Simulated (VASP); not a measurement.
# MgO (Fm-3m) in VASP: relaxation of cell and atoms with PBE

Aim: the relaxation of cell and atoms of MgO with PBE.

Program: VASP 6.6.1. These are calculated values, not measurements. Logs are shortened: lines on timing, memory, paths and dates and some standing lists are left out, and cuts for length are marked.

## Step 1: The cell of the first run

It takes space group Fm-3m (No. 225, cubic). The conventional cell has a = 4.089 Å, b = 4.089 Å, c = 4.089 Å, α = 90.00°, β = 90.00°, γ = 90.00°. Mg (site symmetry m-3m) has 6 O at 2.04 Å within 2.7 Å. Within 2.7 Å of O (site symmetry m-3m) lie 6 Mg at 2.04 Å.

## Step 2: Relaxation of cell and atoms, PBE, target pressure 22.6 GPa, at which the enthalpy is minimised

The input, INCAR:

```
SYSTEM = MgO
PREC = Accurate
ENCUT = 600
EDIFF = 1E-7
ISMEAR = 0
SIGMA = 0.02
LREAL = .FALSE.
LASPH = .TRUE.
NELM = 120
ALGO = Normal
ISIF = 3
LWAVE = .FALSE.
LCHARG = .FALSE.
GGA = PE
IBRION = 2
NSW = 100
EDIFFG = -0.002
PSTRESS = 226.0
GGA_COMPAT = .FALSE.
NELMIN = 4
```

The input, KPOINTS:

```
Automatic mesh
0
G
  14 14 14
  0 0 0
```

The input, POSCAR:

```
MgO
1.0
    0.0000000000      2.0443595137      2.0443595137
    2.0443595137      0.0000000000      2.0443595137
    2.0443595137      2.0443595137      0.0000000000
Mg O
1 1
Direct
    0.0000000000      0.0000000000      0.0000000000
    0.5000000000      0.5000000000      0.5000000000
```

Potentials or basis: VASP PAW PBE potentials, release 64 (Mg, O).

Run with:

```bash
cat potpaw_PBE.64/Mg/POTCAR potpaw_PBE.64/O/POTCAR > POTCAR
mpirun -np 1 vasp_std > vasp.out
```

OUTCAR:

```text
SYSTEM = MgO
   PREC = Accurate
   ENCUT = 600
   EDIFF = 1E-7
   ISMEAR = 0
   LREAL = .FALSE.
   LASPH = .TRUE.
   NELM = 120
   ISIF = 3
   GGA = PE
   IBRION = 2
   NSW = 100
   EDIFFG = -0.002
   PSTRESS = 226.0
   NELMIN = 4

 ion  position               nearest neighbor table
   1  0.000  0.000  0.000-   2 2.04   2 2.04   2 2.04   2 2.04   2 2.04   2 2.04
   2  0.500  0.500  0.500-   1 2.04   1 2.04   1 2.04   1 2.04   1 2.04   1 2.04

  LATTYP: Found a face centered cubic cell.
 ALAT       =     4.0887190274

  Lattice vectors:

 A1 = (   0.0000000000,   2.0443595137,   2.0443595137)
 A2 = (   2.0443595137,   0.0000000000,   2.0443595137)
 A3 = (   2.0443595137,   2.0443595137,   0.0000000000)

Analysis of symmetry for initial positions (statically):
=====================================================================
 Subroutine PRICEL returns:
 Original cell was already a primitive cell.

 Routine SETGRP: Setting up the symmetry group for a
 face centered cubic supercell.

 Subroutine GETGRP returns: Found 48 space group operations
 (whereof 48 operations were pure point group operations)
 out of a pool of 48 trial point group operations.

The static configuration has the point symmetry O_h .

Analysis of symmetry for dynamics (positions and initial velocities):
=====================================================================
 Subroutine PRICEL returns:
 Original cell was already a primitive cell.

 Routine SETGRP: Setting up the symmetry group for a
 face centered cubic supercell.

 Subroutine GETGRP returns: Found 48 space group operations
 (whereof 48 operations were pure point group operations)
 out of a pool of 48 trial point group operations.

The dynamic configuration has the point symmetry O_h .

 Subroutine INISYM returns: Found 48 space group operations
 (whereof 48 operations are pure point group operations),
 and found     1 'primitive' translations

----------------------------------------------------------------------------------------

                                     Primitive cell

  volume of cell :      17.0884

  direct lattice vectors                    reciprocal lattice vectors
     0.000000000  2.044359514  2.044359514    -0.244575378  0.244575378  0.244575378
     2.044359514  0.000000000  2.044359514     0.244575378 -0.244575378  0.244575378
     2.044359514  2.044359514  0.000000000     0.244575378  0.244575378 -0.244575378

  length of vectors
     2.891160951  2.891160951  2.891160951     0.423616980  0.423616980  0.423616980
[... 95 lines left out ...]
   EFERMI =   0.00;   METHOD = LEGACY
   ISMEAR =     0;   SIGMA  =   0.02  broadening in eV -4-tet -1-fermi 0-gaus
   EFERMI_NEDOS =   21; number of points for ismear=-14 and -15
   IALGO  =     38    algorithm
   IMIX   =      4    mixing-type and parameters
     AMIX     =   0.40;   BMIX     =  1.00
     AMIX_MAG =   1.60;   BMIX_MAG =  1.00
  volume/ion in A,a.u.               =       8.54        57.66
  Fermi-wavevector in a.u.,A,eV,Ry     =   1.271172  2.402166 21.985349  1.615878
  Thomas-Fermi vector in A             =   2.404119
   LORBIT       =      0    0 simple, 1 ext, 2 COOP (PROOUT), +10 PAW based schemes
   GGA     = PE    functional components
   LHFCALC =     F    Hartree Fock is set to
   AEXX    =    0.0000 exact exchange contribution
   IVDW    =     0    specifies the selected vdW correction
   LEPSILON=     F    determine dielectric tensor
   LRPA    =     F    only Hartree local field effects (RPA)
 conjugate gradient relaxation of ions
 non-spin polarized calculation
 Gauss-broadening in eV      SIGMA  =   0.02
  energy-cutoff  :      600.00
  volume of cell :       17.09
 maximum number of plane-waves:       588
   NGX = 11   NGY = 11   NGZ = 11

--------------------------------------- Ionic step        1  -------------------------------------------

 number of electron       7.9999997 magnetization

 Free energy of the ion-electron system (eV)
  ---------------------------------------------------
  ext. energy  EPLUGINS =         0.00000000
  ---------------------------------------------------
  free energy    TOTEN  =       -11.78497110 eV

  energy without entropy =      -11.78497110  energy(sigma->0) =      -11.78497110

------------------------ aborting loop because EDIFF is reached ----------------------------------------

  FORCE on cell =-STRESS in cart. coord.  units (eV):
  Direction    XX          YY          ZZ          XY          YZ          ZX
  --------------------------------------------------------------------------------------
  -------------------------------------------------------------------------------------
  Total        2.3078385      2.3078385      2.3078385     -0.0000000     -0.0000000      0.0000000
  in kB      216.3785407    216.3785407    216.3785407     -0.0000000     -0.0000000      0.0000000
  external PRESSURE =      -9.6214593 kB  Pullay stress =     226.0000000 kB
[... 63 lines left out ...]
--------------------------------------- Ionic step        3  -------------------------------------------

 number of electron       7.9999997 magnetization

 Free energy of the ion-electron system (eV)
  ---------------------------------------------------
  ext. energy  EPLUGINS =         0.00000000
  ---------------------------------------------------
  free energy    TOTEN  =       -11.77559208 eV

  energy without entropy =      -11.77559208  energy(sigma->0) =      -11.77559208

 E-fermi :   4.0333     XC(G=0): -11.5282

 val. band max:        3.9210289893   @ k =   0.0000   0.0000   0.0000
 cond. band min:       9.6101961652   @ k =   0.0000   0.0000   0.0000
 fundamental gap:      5.6891671758
 Fermi energy:         4.0332965500

 k-point     1 :       0.0000    0.0000    0.0000
  band No.  band energies     occupation
      1     -13.8473      2.00000
      2       3.9210      2.00000
      3       3.9210      2.00000
      4       3.9210      2.00000
      5       9.6102      0.00000
      6      20.2476      0.00000
      7      20.2476      0.00000
      8      20.2476      0.00000
[... 243 lines left out ...]
 k-point    24 :       0.2857    0.1429    0.0000
  band No.  band energies     occupation
      1     -13.0407      2.00000
      2       1.0952      2.00000
      3       3.1995      2.00000
      4       3.2632      2.00000
      5      12.5784      0.00000
      6      16.2240      0.00000
      7      20.9121      0.00000
      8      21.8404      0.00000

 [... further k-points ...]

------------------------ aborting loop because EDIFF is reached ----------------------------------------

  FORCE on cell =-STRESS in cart. coord.  units (eV):
  Direction    XX          YY          ZZ          XY          YZ          ZX
  --------------------------------------------------------------------------------------
  -------------------------------------------------------------------------------------
  Total        2.4011922      2.4011922      2.4011922      0.0000000      0.0000000     -0.0000000
  in kB      226.0296544    226.0296544    226.0296544      0.0000000      0.0000000     -0.0000000
  external PRESSURE =       0.0296544 kB  Pullay stress =     226.0000000 kB
[... 21 lines left out ...]
  energy  without entropy=      -11.7755920777  energy(sigma->0) =      -11.77559208

  enthalpy is  TOTEN    =        -9.3747149437 eV   P V=        2.4008771340

 reached required accuracy - stopping structural energy minimisation
```

OSZICAR:

```text
N       E                     dE             d eps       ncg     rms          rms(c)
DAV:   1     0.181601562763E+02    0.18160E+02   -0.52809E+03  1920   0.101E+03
DAV:   2    -0.129541337245E+02   -0.31114E+02   -0.30250E+02  1952   0.157E+02
DAV:   3    -0.133740964438E+02   -0.41996E+00   -0.41996E+00  2248   0.208E+01
[... 19 lines left out ...]
DAV:   2    -0.117755985471E+02    0.59757E-03   -0.38245E-03  1680   0.473E-01    0.197E-02
DAV:   3    -0.117755955242E+02    0.30229E-05   -0.23534E-05  1840   0.654E-02    0.110E-02
DAV:   4    -0.117755923181E+02    0.32061E-05   -0.28322E-06  1768   0.191E-02    0.207E-03
DAV:   5    -0.117755921239E+02    0.19416E-06   -0.23966E-07  1424   0.390E-03    0.576E-04
DAV:   6    -0.117755920777E+02    0.46205E-07   -0.43656E-09   896   0.723E-04
   3 F= -.93747149E+01 E0= -.93747149E+01  d E =-.202389E-03
```

Run time: 24 s. Hardware: 1 thread of Intel Xeon 8481C, shared host; peak memory 0.16 GiB.

Results:

- Free energy: -11.7756 eV
- Relaxed volume: 8.51 Å³/atom
- Relaxed cell: a = 2.887 Å, b = 2.887 Å, c = 2.887 Å, α = 60.00°, β = 60.00°, γ = 60.00°
- Space group after relaxing (to 0.1 Å): Fm-3m (No. 225)
- Energy change on relaxing (the run minimises the enthalpy): +4.7 meV/atom
- Ionic steps: 3
- Pressure after relaxing: 22.6 GPa
- Band gap on the k mesh: 5.69 eV

The path:
| step | energy change (eV) | largest force (eV/Å) | pressure (GPa) | volume (Å³) |
| --- | --- | --- | --- | --- |
| 1 | 0.0000 | 0.0000 | 21.64 | 17.09 |
| 2 | 0.0178 | 0.0000 | 23.44 | 16.96 |
| 3 | 0.0094 | 0.0000 | 22.60 | 17.02 |

Final structure:
```
CELL_PARAMETERS angstrom
0.00000 2.04165 2.04165
2.04165 0.00000 2.04165
2.04165 2.04165 0.00000
ATOMIC_POSITIONS crystal
Mg 0.00000 0.00000 0.00000
O 0.50000 0.50000 0.50000
```

Caveat: the cell is relaxed towards a set pressure, so the run minimises the enthalpy, not the energy. PBE gaps usually lie below the measured ones, often by a third to a half.
